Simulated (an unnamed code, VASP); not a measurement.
**Ba: VASP beside the unnamed code**

```
Ba
1.0
     1.79860   -3.35800    0.00000
     1.79860    3.35800    0.00000
     0.00000    0.00000    5.47200
Ba
1
Direct
  0.00000 0.00000 0.00000
```

Change from the starting cell: strain -0.080 along x and y, -0.040 along z, atoms carried along.

Alike in both runs: task single point; functional PBEsol; k mesh 14 × 14 × 8; occupations gaussian, width 0.15 eV; no spin polarisation.

|  | VASP | unnamed code |
| --- | --- | --- |
| version | VASP 6.6.1 | unnamed code |
| potentials or method | VASP PAW PBE potentials, release 64 (Ba_sv) | scalar-relativistic, plane waves, PAW |
| plane-wave cutoff (eV) | 500 | 420 |
| valence electrons in the cell | 10 | 10 |

|  | VASP | unnamed code | unnamed code less VASP |
| --- | --- | --- | --- |
| gap on the k mesh at the Fermi level (eV) | none | none | - |
| pressure (GPa) | 1.4 | 1.3 | -0.16 |
| traceless stress, the component that is largest in VASP (GPa) | -4.84 | -4.66 | +0.174 |

VASP's potentials were made for PBE, not for PBEsol. A gap of «none» marks a metal or a gap that the smearing closes.

Spin-orbit coupling is off throughout.

Run times:

- unnamed code: 13 s of wall time on 1 thread of an Arm Neoverse V1, started by `dft run input.yaml --threads 1 --pin off --max-ram 2560MiB --backend cpu --events-out ev --progress --plain --runs-dir out`.

Each time is that of a single run on a shared host, so it is rough. A run may also have computed things that aren't shown. The unnamed code was a development build.
